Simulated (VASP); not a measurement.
The system is PaTe.

```
Pa Te
1.0
     3.83200    0.00000    0.00000
    -1.91600    3.31861    0.00000
     0.00000    0.00000    4.41661
Pa Te
1 1
Direct
  0.00000 0.00000 0.00000
  0.66667 0.33333 0.50000
```

| Item | Value |
| --- | --- |
| Program | VASP 6.6.1 |
| Task | relaxation of shape and atoms at fixed volume |
| Functional | PBE |
| Potentials or basis | VASP PAW PBE potentials, release 64 (Pa, Te) |
| Cutoff | 600 eV |
| k mesh | 6 × 6 × 6 |
| Occupations | gaussian, width 0.05 eV |
| Spin | collinear spin |
| Starting moments | [0.92, 0.0] μB |

At the start: pressure 0.8 GPa; volume 28.08 Å³/atom.

Q: How do energy, volume and symmetry change on relaxing?

A: Over 4 steps the energy falls by 3.8 meV/atom; space group P-6m2 (No. 187, to 0.1 Å) before and after; moment 0.94 μB per cell.

Step by step:
```tsv
step	energy change (eV)	largest force (eV/Å)	pressure (GPa)	volume (Å³)
1	0.0000	0.0000	0.81	56.17
2	-0.0048	0.0000	0.41	56.17
3	-0.0066	0.0000	-0.45	56.17
4	-0.0077	0.0000	-0.10	56.17
```

Final structure:
```
Pa Te
1.0
     3.78832    0.00000    0.00000
    -1.89416    3.28078    0.00000
     0.00000    0.00000    4.51904
Pa Te
1 1
Direct
  0.00000 0.00000 0.00000
  0.66667 0.33333 0.50000
```

Timing: the PBE cell relaxation behind this (2 atoms in its input) took 1.7 min of wall time on one MPI rank of AMD EPYC 9R45 (Zen 5). Launch command: `mpirun -np 1 vasp_std > vasp.out`. The host was shared, so the time is rough.
